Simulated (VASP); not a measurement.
# SiO2 (P4_2/mnm) in VASP: single point with PBE

Aim: the single point of SiO2 with PBE.

Everything below comes from runs of VASP 6.6.1. Logs are shortened: lines on timing, memory, paths and dates and some standing lists are left out, and cuts for length are marked.

### Step 1. The cell of the first run

Symmetry: P4_2/mnm, No. 136, tetragonal system. Conventional cell: a = 4.289 Å, b = 4.289 Å, c = 2.414 Å, α = 90.00°, β = 90.00°, γ = 90.00°. Within 2.2 Å of Si (site symmetry mmm) lie 6 O at 1.68 to 1.86 Å. Within 2.2 Å of O (site symmetry m2m) lie 3 Si at 1.68 to 1.86 Å.

### Step 2. Single point, PBE (7.40 Å³/atom)

Input file INCAR:

```
PREC     = Accurate       # precision mode
ENCUT    = 1340           # plane-wave cutoff, eV
EDIFF    = 1E-6           # SCF threshold, eV
ISMEAR   = 0              # smearing method
SIGMA    = 0.05           # smearing width, eV
LREAL    = False          # projectors in reciprocal space
LASPH    = True           # aspherical terms in the spheres
NELM     = 120            # most SCF steps
ALGO     = Normal         # electronic algorithm
ISIF     = 2              # what is computed and relaxed
LWAVE    = False          # write WAVECAR
LCHARG   = False          # write CHGCAR
GGA      = PE             # functional
NBANDS   = 25             # bands
GGA_COMPAT= False
```

Input file KPOINTS:

```
regular mesh
0
Gamma
  6 6 10
```

Input file POSCAR:

```
SiO2
1.0
    4.2886167797      0.0000000000      0.0000000000
    0.0000000000      4.2886167797      0.0000000000
    0.0000000000      0.0000000000      2.4140623853
Si O
2 4
Direct
    0.5000000000      0.5000000000      0.5000000000
    0.0000000000      0.0000000000      0.0000000000
    0.6930127928      0.6930127928      0.0000000000
    0.1930127928      0.8069872072      0.5000000000
    0.3069872072      0.3069872072      0.0000000000
    0.8069872072      0.1930127928      0.5000000000
```

Potentials or basis: VASP PAW PBE potentials, release 64 (Si, O_h).

On the command line:

```console
$ cat potpaw_PBE.64/Si/POTCAR potpaw_PBE.64/O_h/POTCAR > POTCAR
$ mpirun -np 1 vasp_std > vasp.out
```

OUTCAR:

```text
PREC = Accurate
   ENCUT = 1340
   EDIFF = 1E-6
   ISMEAR = 0
   LREAL = False
   LASPH = True
   NELM = 120
   ISIF = 2
   GGA = PE

 ion  position               nearest neighbor table
   1  0.500  0.500  0.500-   3 1.68   5 1.68   3 1.68   5 1.68   4 1.86   6 1.86
   2  0.000  0.000  0.000-   4 1.68   6 1.68   4 1.68   6 1.68   5 1.86   3 1.86
   3  0.693  0.693  0.000-   1 1.68   1 1.68   2 1.86
   4  0.193  0.807  0.500-   2 1.68   2 1.68   1 1.86
   5  0.307  0.307  0.000-   1 1.68   1 1.68   2 1.86
   6  0.807  0.193  0.500-   2 1.68   2 1.68   1 1.86

  LATTYP: Found a simple tetragonal cell.
 ALAT       =     4.2886167797
 C/A-ratio  =     0.5629000000

  Lattice vectors:

 A1 = (   4.2886167797,   0.0000000000,   0.0000000000)
 A2 = (   0.0000000000,   4.2886167797,   0.0000000000)
 A3 = (   0.0000000000,   0.0000000000,   2.4140623853)

Analysis of symmetry for initial positions (statically):
=====================================================================
 Subroutine PRICEL returns:
 Original cell was already a primitive cell.

 Routine SETGRP: Setting up the symmetry group for a
 simple tetragonal supercell.

 Subroutine GETGRP returns: Found 16 space group operations
 (whereof  8 operations were pure point group operations)
 out of a pool of 16 trial point group operations.

The static configuration has the point symmetry D_2h.
 The point group associated with its full space group is D_4h.

Analysis of symmetry for dynamics (positions and initial velocities):
=====================================================================
 Subroutine PRICEL returns:
 Original cell was already a primitive cell.

 Routine SETGRP: Setting up the symmetry group for a
 simple tetragonal supercell.

 Subroutine GETGRP returns: Found 16 space group operations
 (whereof  8 operations were pure point group operations)
 out of a pool of 16 trial point group operations.

The dynamic configuration has the point symmetry D_2h.
 The point group associated with its full space group is D_4h.

 Subroutine INISYM returns: Found 16 space group operations
 (whereof  8 operations are pure point group operations),
 and found     1 'primitive' translations

----------------------------------------------------------------------------------------

                                     Primitive cell

  volume of cell :      44.4000

  direct lattice vectors                    reciprocal lattice vectors
     4.288616780  0.000000000  0.000000000     0.233175416  0.000000000  0.000000000
     0.000000000  4.288616780  0.000000000     0.000000000  0.233175416  0.000000000
     0.000000000  0.000000000  2.414062385     0.000000000  0.000000000  0.414239502

  length of vectors
     4.288616780  4.288616780  2.414062385     0.233175416  0.233175416  0.414239502

  position of ions in fractional coordinates (direct lattice)
     0.500000000  0.500000000  0.500000000
     0.000000000  0.000000000  0.000000000
     0.693012793  0.693012793  0.000000000
     0.193012793  0.806987207  0.500000000
     0.306987207  0.306987207  0.000000000
     0.806987207  0.193012793  0.500000000

  ion indices of the primitive-cell ions
   primitive index   ion index
                 1           1
                 2           2
                 3           3
                 4           4
                 5           5
                 6           6

----------------------------------------------------------------------------------------

 KPOINTS: regular mesh

Automatic generation of k-mesh.
 Grid dimensions read from file:
 generate k-points for:    6    6   10

 Generating k-lattice:

  Cartesian coordinates                     Fractional coordinates (reciprocal lattice)
     0.038862569  0.000000000  0.000000000     0.166666667  0.000000000  0.000000000
     0.000000000  0.038862569  0.000000000     0.000000000  0.166666667  0.000000000
     0.000000000  0.000000000  0.041423950     0.000000000  0.000000000  0.100000000

  Length of vectors
     0.038862569  0.038862569  0.041423950

  Shift w.r.t. Gamma in fractional coordinates (k-lattice)
     0.000000000  0.000000000  0.000000000

 Subroutine IBZKPT returns following result:
 ===========================================

 Found     60 irreducible k-points:

 Following reciprocal coordinates:
            Coordinates               Weight
  0.000000  0.000000  0.000000      1.000000
  0.166667  0.000000  0.000000      4.000000
  0.333333  0.000000  0.000000      4.000000
  0.500000  0.000000  0.000000      2.000000
  0.166667  0.166667  0.000000      4.000000
  0.333333  0.166667  0.000000      8.000000
[... 16 lines left out ...]
  0.333333  0.000000  0.200000      8.000000
  0.500000  0.000000  0.200000      4.000000
 [... further k-points ...]
   k-points           NKPTS =     60   k-points in BZ     NKDIM =     60   number of bands    NBANDS=     25
   number of dos      NEDOS =    301   number of ions     NIONS =      6
   total plane-waves  NPLWV =  87480
   dimension x,y,z NGX =    54 NGY =   54 NGZ =   30
   dimension x,y,z NGXF=   108 NGYF=  108 NGZF=   60
   ions per type =               2   4
   NGX,Y,Z   is equivalent  to a cutoff of  20.93, 20.93, 20.66 a.u.
   NGXF,Y,Z  is equivalent  to a cutoff of  41.87, 41.87, 41.32 a.u.
 SYSTEM =  unknown system
   PREC   = accura    normal or accurate (medium, high low for compatibility)
   ISTART =      0    job   : 0-new  1-cont  2-samecut
   ICHARG =      2    charge: 1-file 2-atom 10-const
   ISPIN  =      1    spin polarized calculation?
   LNONCOLLINEAR =      F non collinear calculations
   LSORBIT =      F    spin-orbit coupling
   LASPH  =      T    aspherical Exc in radial PAW
   ENCUT  = 1340.0 eV  98.49 Ry    9.92 a.u.  12.80 12.80  7.21*2*pi/ulx,y,z
   NELM   =    120;   NELMIN=  2; NELMDL= -5     # of ELM steps
   EDIFF  = 0.1E-05   stopping-criterion for ELM
   LREAL  =      F    real-space projection
[... 7 lines left out ...]
   TEBEG  =    0.0;   TEEND  =   0.0 temperature during run
   PSTRESS=    0.0 pullay stress
   NELECT =      32.0000    total number of electrons
   NUPDOWN=      -1.0000    fix difference up-down
   EMIN   =  10.00;   EMAX   =-10.00  energy-range for DOS
   EFERMI =   0.00;   METHOD = LEGACY
   ISMEAR =     0;   SIGMA  =   0.05  broadening in eV -4-tet -1-fermi 0-gaus
   EFERMI_NEDOS =   21; number of points for ismear=-14 and -15
   IALGO  =     38    algorithm
   IMIX   =      4    mixing-type and parameters
     AMIX     =   0.40;   BMIX     =  1.00
     AMIX_MAG =   1.60;   BMIX_MAG =  1.00
  volume/ion in A,a.u.               =       7.40        49.94
  Fermi-wavevector in a.u.,A,eV,Ry     =   1.467790  2.773720 29.312481  2.154407
  Thomas-Fermi vector in A             =   2.583365
   LORBIT       =      0    0 simple, 1 ext, 2 COOP (PROOUT), +10 PAW based schemes
   GGA     = PE    functional components
   LHFCALC =     F    Hartree Fock is set to
   AEXX    =    0.0000 exact exchange contribution
   IVDW    =     0    specifies the selected vdW correction
   LEPSILON=     F    determine dielectric tensor
   LRPA    =     F    only Hartree local field effects (RPA)
 non-spin polarized calculation
 Gauss-broadening in eV      SIGMA  =   0.05
  energy-cutoff  :     1340.00
  volume of cell :       44.40
 maximum number of plane-waves:      4972
 NGX is ok and might be reduce to    54

 number of electron      32.0000000 magnetization

 Free energy of the ion-electron system (eV)
  ---------------------------------------------------
  ext. energy  EPLUGINS =         0.00000000
  ---------------------------------------------------
  free energy    TOTEN  =       -45.08270730 eV

  energy without entropy =      -45.08270730  energy(sigma->0) =      -45.08270730

 E-fermi :   9.4985     XC(G=0): -12.4683

 val. band max:        9.1971310535   @ k =   0.0000   0.0000   0.0000
 cond. band min:      15.8984110614   @ k =   0.0000   0.0000   0.0000
 fundamental gap:      6.7012800079
 Fermi energy:         9.4985235902

 k-point     1 :       0.0000    0.0000    0.0000
  band No.  band energies     occupation
      1     -13.7947      2.00000
      2     -10.2700      2.00000
      3     -10.2057      2.00000
      4     -10.2057      2.00000
      5      -1.7486      2.00000
      6       2.1154      2.00000
[... 17 lines left out ...]
     24      24.2038      0.00000
     25      24.8356      0.00000

 k-point     2 :       0.1667    0.0000    0.0000
  band No.  band energies     occupation
      1     -13.6587      2.00000
      2     -10.9918      2.00000
      3     -10.1362      2.00000
      4      -9.7510      2.00000
      5      -1.6355      2.00000
      6       1.4251      2.00000
[... 17 lines left out ...]
     24      24.4000      0.00000
     25      24.7840      0.00000

 k-point     3 :       0.3333    0.0000    0.0000
  band No.  band energies     occupation
      1     -13.2610      2.00000
      2     -11.8423      2.00000
      3      -9.9521      2.00000
      4      -9.6100      2.00000
      5      -1.2599      2.00000
      6       0.3530      2.00000
[... 17 lines left out ...]
     24      24.3663      0.00000
     25      25.0476      0.00000

 k-point     4 :       0.5000    0.0000    0.0000
  band No.  band energies     occupation
      1     -12.6343      2.00000
      2     -12.6343      2.00000
      3      -9.7311      2.00000
      4      -9.7311      2.00000
      5      -0.5849      2.00000
      6      -0.5849      2.00000
[... 17 lines left out ...]
     24      23.9412      0.00000
     25      25.1223      0.00000
[... 477 lines left out ...]
 k-point    22 :       0.1667    0.0000    0.2000
  band No.  band energies     occupation
      1     -13.0011      2.00000
      2     -10.5491      2.00000
      3      -9.7352      2.00000
      4      -9.4589      2.00000
      5      -1.1595      2.00000
      6       1.8783      2.00000
[... 17 lines left out ...]
     24      24.2382      0.00000
     25      24.2624      0.00000

 k-point    23 :       0.3333    0.0000    0.2000
  band No.  band energies     occupation
      1     -12.6262      2.00000
      2     -11.3118      2.00000
      3      -9.5867      2.00000
      4      -9.3312      2.00000
      5      -0.6905      2.00000
      6       0.8692      2.00000
[... 17 lines left out ...]
     24      24.0374      0.00000
     25      24.2630      0.00000

 k-point    24 :       0.5000    0.0000    0.2000
  band No.  band energies     occupation
      1     -12.0406      2.00000
      2     -12.0406      2.00000
      3      -9.4151      2.00000
      4      -9.4151      2.00000
      5      -0.0048      2.00000
      6      -0.0048      2.00000
[... 17 lines left out ...]
     24      23.8343      0.00000
     25      24.5218      0.00000

 [... further k-points ...]

------------------------ aborting loop because EDIFF is reached ----------------------------------------

  FORCE on cell =-STRESS in cart. coord.  units (eV):
  Direction    XX          YY          ZZ          XY          YZ          ZX
  --------------------------------------------------------------------------------------
  -------------------------------------------------------------------------------------
  Total        3.5927058      3.5927058     26.3730028     -0.0000000      0.0000000      0.0000000
  in kB      129.6430589    129.6430589    951.6717833     -0.0000000      0.0000000      0.0000000
  external PRESSURE =     403.6526337 kB  Pullay stress =       0.0000000 kB

 VOLUME and BASIS-vectors are now :
 -----------------------------------------------------------------------------
  energy-cutoff  :     1340.00
  volume of cell :       44.40
      direct lattice vectors                 reciprocal lattice vectors
     4.288616780  0.000000000  0.000000000     0.233175416  0.000000000  0.000000000
     0.000000000  4.288616780  0.000000000     0.000000000  0.233175416  0.000000000
     0.000000000  0.000000000  2.414062385     0.000000000  0.000000000  0.414239502

 POSITION                                       TOTAL-FORCE (eV/Angst)
 -----------------------------------------------------------------------------------
      2.14431      2.14431      1.20703        -0.000000      0.000000     -0.000000
      0.00000      0.00000      0.00000        -0.000000      0.000000     -0.000000
      2.97207      2.97207      0.00000         0.085427      0.085427     -0.000000
      0.82776      3.46086      1.20703         0.085427     -0.085427     -0.000000
      1.31655      1.31655      0.00000        -0.085427     -0.085427      0.000000
      3.46086      0.82776      1.20703        -0.085427      0.085427     -0.000000
 -----------------------------------------------------------------------------------
    total drift:                               -0.000000      0.000000     -0.000000

  FREE ENERGIE OF THE ION-ELECTRON SYSTEM (eV)
  ---------------------------------------------------
  free  energy   TOTEN  =       -45.0827073009 eV

  energy  without entropy=      -45.0827073009  energy(sigma->0) =      -45.08270730
```

Run time: 2.5 min. Hardware: 1 thread of AMD EPYC 9R45 (Zen 5), shared host; peak memory 0.36 GiB.

What came out:

- Free energy: -45.0827 eV
- Pressure: 40.4 GPa
- Largest force: 0.121 eV/Å
- Band gap on the k mesh: 6.70 eV

Forces in eV/Å, atoms in the order of the input:
```
Si   0.000  0.000  0.000
Si   0.000  0.000  0.000
O    0.085  0.085  0.000
O    0.085 -0.085  0.000
O   -0.085 -0.085  0.000
O   -0.085  0.085  0.000
```

Levels at points of the mesh, in eV from the valence-band top:
```tsv
k point	band 14	band 15	band 16	band 17	band 18	band 19
(0.00, 0.00, 0.00)	-0.94	-0.94	0.00	6.70	9.31	10.62
(0.50, 0.00, 0.00)	-1.84	-1.22	-1.22	9.08	9.08	10.87
(0.50, 0.50, 0.00)	-2.36	-2.27	-2.27	9.16	9.16	11.47
(0.00, 0.00, 0.50)	-2.67	-2.65	-2.65	9.69	9.69	12.35
(0.50, 0.00, 0.50)	-2.41	-1.66	-1.66	9.22	9.22	9.52
(0.50, 0.50, 0.50)	-1.96	-1.46	-1.46	7.57	7.57	11.12
```

Caveat: the stress differs along the axes, from 13 to 95 GPa. A k mesh can miss the band edges.
